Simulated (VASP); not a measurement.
Set up this calculation in VASP 6.6.1, as the native input.

| Quantity | Value |
| --- | --- |
| Task | relaxation of cell and atoms |
| Functional | PBE |
| Potentials or basis | VASP PAW PBE potentials, release 64 (B, Pd, Pt) |
| Cutoff | 500 eV |
| k mesh | 6 × 6 × 2 |
| Occupations | gaussian, width 0.2 eV |
| Spin | no spin polarisation |
| Dipole correction | no |
| Further INCAR settings | ALGO = Normal; EDIFF = 1e-07; IBRION = 2; EDIFFG = -0.08; NSW = 36; ISIF = 3 |

The structure of B2Pd3Pt lies in POSCAR:

```
B2Pd3Pt
1.0
    2.9000000000      0.0000000000      0.0000000000
   -1.4500000000      2.5114736700      0.0000000000
    0.0000000000      0.0000000000     10.0000000000
B Pd Pt
2 3 1
Direct
    0.6666666700      0.3333333300      0.0000000000
    0.0000000000      0.0000000000      0.0000000000
    0.3333333300      0.6666666700      0.1650000000
    0.3333333300      0.6666666700      0.8350000000
    0.6666666700      0.3333333300      0.3880000000
    0.0000000000      0.0000000000      0.6120000000
```

The input as run:

INCAR

```
SYSTEM = B2Pd3Pt
PREC = Accurate
ENCUT = 500
EDIFF = 1E-7
ISMEAR = 0
SIGMA = 0.2
LREAL = .False.
LASPH = .True.
NELM = 120
ALGO = Normal
ISIF = 3
LWAVE = .False.
LCHARG = .False.
GGA = PE
IBRION = 2
NSW = 36
EDIFFG = -0.08
GGA_COMPAT = .False.
NELMIN = 4
```

KPOINTS

```
regular mesh
0
Gamma
  6 6 2
  0 0 0
```

Potentials or basis: VASP PAW PBE potentials, release 64 (B, Pd, Pt).

Launch:

```console
$ cat potpaw_PBE.64/B/POTCAR potpaw_PBE.64/Pd/POTCAR potpaw_PBE.64/Pt/POTCAR > POTCAR
$ mpirun -np 1 vasp_std > vasp.out
```

It gave:

| Quantity | Value |
| --- | --- |
| Relaxed volume | 12.62 Å³/atom |
| Relaxed cell | a = 2.931 Å, b = 2.931 Å, c = 10.172 Å, α = 90.00°, β = 90.00°, γ = 120.00° |
| Space group after relaxing (to 0.1 Å) | P3m1 (No. 156) |
| Energy gained by relaxing | 22.7 meV/atom |
| Ionic steps | 13 |
| Pressure after relaxing | -0.2 GPa |
| Largest force after relaxing | 0.037 eV/Å |
| Band gap on the k mesh | zero (bands 23 and 24 overlap by 0.90 eV) |

Caveat: the k points lie up to 0.41 Å⁻¹ apart in the final cell, too coarse for converged energies and pressures of a metal; spin-orbit coupling is left out, which moves the levels of the heavy elements; the relaxation stopped at a loose force limit of 0.08 eV/Å, so its end isn't a converged minimum.

Wall time 8.3 min on 1 thread of Intel Xeon 8481C, on a shared host, peak memory 0.23 GiB.
